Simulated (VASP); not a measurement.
Ni:

```
Ni
1.0
     0.00000    1.76194    1.76194
     1.76194    0.00000    1.76194
     1.76194    1.76194    0.00000
Ni
1
Direct
  0.00000 0.00000 0.00000
```

Base run:

```yaml
Program: VASP 6.6.1
Functional: PBE
Potentials_or_basis: VASP PAW PBE potentials, release 64 (Ni)
Cutoff: 600 eV
k_mesh: 16 × 16 × 16
Occupations: fermi-dirac, width 0.1 eV
Spin: collinear spin, ferromagnetic start
Starting_moments: "[1.3] μB"
Fixed_moment: 1.2 μB
```

Its results: pressure 5.4 GPa; site moments Ni +1.17 μB.

The run is repeated on the same cell with these changes: fixed moment from 1.2 μB to 0.3 μB; moments at the start from [1.3] to [0.35]. What comes out?

Pressure -1.3 GPa; site moments Ni +0.31 μB.

Caveats: the total moment is fixed, so each spin has its own Fermi level and the state may be an excited one; the cell stands under pressure (at least some runs).

Run times: of two timed runs behind this (PBE single point), the shorter took 51 s of wall time and the longer 67 s, on one MPI rank of Intel Xeon (Emerald Rapids) or Intel Xeon 8481C. Launch command: `mpirun -np 1 vasp_std > vasp.out`. The hosts were shared with other jobs.
